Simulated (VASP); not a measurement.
Write the native input for VASP 6.6.1 that does the following.

```
Task                   : relaxation of cell and atoms
Functional             : PBEsol
Potentials or basis    : VASP PAW PBE potentials, release 64 (Tl_d)
Cutoff                 : 500 eV
k mesh                 : 15 × 15 × 4
Occupations            : gaussian, width 0.1 eV
Spin                   : no spin polarisation
Dipole correction      : no
Further INCAR settings : ALGO = Normal; EDIFF = 1e-07; IBRION = 2; EDIFFG = -0.01; NSW = 100; ISIF = 3
```

The structure of Tl lies in POSCAR:

```
Tl
1.0
    3.5086375776      0.0000000000      0.0000000000
   -1.7543187888      3.0385692748      0.0000000000
    0.0000000000      0.0000000000     11.2656046300
Tl
4
Direct
    0.0000000000      0.0000000000      0.0000000000
    0.3333333300      0.6666666700      0.2500000000
    0.0000000000      0.0000000000      0.5000000000
    0.6666666700      0.3333333300      0.7500000000
```

These files were run (other wordings do the same):

INCAR

```
SYSTEM = Tl
PREC = Accurate ; ENCUT = 500
EDIFF = 1E-7 ; ISMEAR = 0
SIGMA = 0.1 ; LREAL = .FALSE.
LASPH = .TRUE. ; NELM = 120
ALGO = Normal ; ISIF = 3
LWAVE = .FALSE. ; LCHARG = .FALSE.
GGA = PS ; IBRION = 2
NSW = 100 ; EDIFFG = -0.01
GGA_COMPAT = .FALSE. ; NELMIN = 4
```

KPOINTS

```
regular mesh
0
G
  15 15 4
  0 0 0
```

Potentials or basis: VASP PAW PBE potentials, release 64 (Tl_d).

Command:

```bash
$ cat potpaw_PBE.64/Tl_d/POTCAR > POTCAR
$ mpirun -np 1 vasp_std > vasp.out
```

Results of the run:

The relaxed volume is 28.37 Å³/atom. The relaxed cell is a = 3.416 Å, b = 3.416 Å, c = 11.230 Å, α = 90.00°, β = 90.00°, γ = 120.00° and the space group after relaxing (to 0.1 Å) is P6_3/mmc (No. 194). The energy gained by relaxing is 11.1 meV/atom, the ionic steps are 9 and the pressure after relaxing is -0.1 GPa. The band gap on the k mesh is zero (bands 26 and 27 overlap by 4.31 eV).

Caveat: the PAW data sets were made with another functional, which shifts forces and pressure a little; spin-orbit coupling is left out, which moves the levels of the heavy elements.

It took 27 min on 1 thread of Oxide Virtual Turin-like Processor, on a shared host, peak memory 0.35 GiB.
